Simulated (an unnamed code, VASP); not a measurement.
# Two plane-wave programs on P

The input INCAR:

```
ALGO = Normal
EDIFF = 1E-7
EDIFFG = -0.005
ENCUT = 600
GGA = PE
IBRION = 2
ISIF = 3
ISMEAR = -1
LASPH = True
LCHARG = False
LREAL = False
LWAVE = False
NELM = 100
NSW = 100
PREC = Accurate
SIGMA = 0.08
```

KPOINTS

```
k-points
0
Gamma
  11 11 11
```

The input POSCAR:

```
P
1.0
    0.0000000000      2.5259497683      2.5259497683
    2.5259497683      0.0000000000      2.5259497683
    2.5259497683      2.5259497683      0.0000000000
P
2
Direct
    0.0000000000      0.0000000000      0.0000000000
    0.2500000000      0.2500000000      0.2500000000
```

Input for the unnamed code:

```yaml
crystal:
  lattice:
    - [0.0, 2.5259497683, 2.5259497683]
    - [2.5259497683, 0.0, 2.5259497683]
    - [2.5259497683, 2.5259497683, 0.0]
  atoms:
    - { symbol: P, position: [0.0, 0.0, 0.0] }
    - { symbol: P, position: [0.25, 0.25, 0.25] }
kpoints:
  mp_grid: { grid: [11, 11, 11] }
scf:
  occupations: { method: fermi_dirac, width: 0.08 }
hamiltonian:
  xc: pbe
  pseudopotentials: { kind: paw }
output:
  forces: true
  stress: true
relax:
  f_tol: 0.005
  max_steps: 80
  cell: {}
```

Alike in both runs: task relaxation of cell and atoms; functional PBE; k mesh 11 × 11 × 11; occupations fermi-dirac, width 0.08 eV; no spin polarisation.

|  | VASP | unnamed code |
| --- | --- | --- |
| version | VASP 6.6.1 | unnamed code |
| potentials or method | VASP PAW PBE potentials, release 64 (P) | PAW with the unnamed code's default frozen-core files, scalar-relativistic |
| plane-wave cutoff (eV) | 600 | 420 |
| valence electrons in the cell | 10 | 10 |

```csv
,VASP,unnamed code,unnamed code less VASP
relaxed volume (Å³/atom),20.53,20.57,+0.041
relaxed cell length with the largest relative difference (Å),3.873,3.875,+0.0026
```

Noted on VASP's run: the volume moved by over 15 %.
